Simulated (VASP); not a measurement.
Wanted: the native input for a VASP 6.6.1 run.

```yaml
Task: single point
Functional: LDA
Potentials_or_basis: VASP PAW LDA potentials, release 64 (Cd)
Cutoff: 520 eV
k_mesh: 15 × 15 × 15
Occupations: fermi-dirac, width 0.1 eV
Spin: no spin polarisation
Dipole_correction: no
k_mesh_for_the_DOS: 23 × 23 × 23
Occupations_for_the_DOS: tetrahedron
Further_INCAR_settings: ALGO = Normal; EDIFF = 1e-06; NBANDS = 12
```

Crystal: Cd.

```xyz
1
Lattice="-1.3173 1.3173 1.3173 1.3173 -1.3173 1.3173 1.3173 1.3173 -1.3173" Properties=species:S:1:pos:R:3 pbc="T T T"
Cd    0.0000    0.0000    0.0000
```

This isn't the form of Cd at room conditions, which is hcp.

One way to write it, as run:

POSCAR

```
Cd
1.0
   -1.3172926284      1.3172926284      1.3172926284
    1.3172926284     -1.3172926284      1.3172926284
    1.3172926284      1.3172926284     -1.3172926284
Cd
1
Direct
    0.0000000000      0.0000000000      0.0000000000
```

INCAR.step1

```
SYSTEM = Cd
ALGO     = Normal         ! electronic algorithm
EDIFF    = 1E-6           ! SCF threshold, eV
ENCUT    = 520            ! plane-wave cutoff, eV
GGA      = CA             ! functional
ISIF     = 2              ! what is computed and relaxed
ISMEAR   = -1             ! smearing method
LASPH    = .True.         ! aspherical terms in the spheres
LCHARG   = .True.         ! write CHGCAR
LREAL    = .False.        ! projectors in reciprocal space
LWAVE    = .False.        ! write WAVECAR
NBANDS   = 12             ! bands
NELM     = 100            ! most SCF steps
PREC     = Accurate       ! precision mode
SIGMA    = 0.1            ! smearing width, eV
```

KPOINTS.step1

```
k-points
0
Gamma
  15 15 15
  0 0 0
```

INCAR.step2

```
SYSTEM = Cd
ALGO     = Normal         ! electronic algorithm
EDIFF    = 1E-6           ! SCF threshold, eV
ENCUT    = 520            ! plane-wave cutoff, eV
GGA      = CA             ! functional
ICHARG   = 11             ! starting density
ISIF     = 2              ! what is computed and relaxed
ISMEAR   = -5             ! smearing method
LASPH    = .True.         ! aspherical terms in the spheres
LCHARG   = .False.        ! write CHGCAR
LORBIT   = 11             ! projections on sites
LREAL    = .False.        ! projectors in reciprocal space
LWAVE    = .False.        ! write WAVECAR
NBANDS   = 12             ! bands
NEDOS    = 2001           ! points of the DOS
NELM     = 100            ! most SCF steps
PREC     = Accurate       ! precision mode
SIGMA    = 0.1            ! smearing width, eV
```

KPOINTS.step2

```
k-points
0
Gamma
  23 23 23
  0 0 0
```

Potentials or basis: VASP PAW LDA potentials, release 64 (Cd).

Launch:

```bash
$ cat potpaw_LDA.64/Cd/POTCAR > POTCAR
$ cp INCAR.step1 INCAR
$ cp KPOINTS.step1 KPOINTS
$ mpirun -np 1 vasp_std > vasp.out
$ cp INCAR.step2 INCAR
$ cp KPOINTS.step2 KPOINTS
$ mpirun -np 1 vasp_std > vasp.out
```

Results of the run:

```json
{
  "Valence electrons inside the program's atomic spheres": "Cd 11.93"
}
```

Wall time 22 s on 1 thread of Intel(R) Xeon(R) Platinum 8488C (Sapphire Rapids) (shared host), peak memory 0.17 GiB.
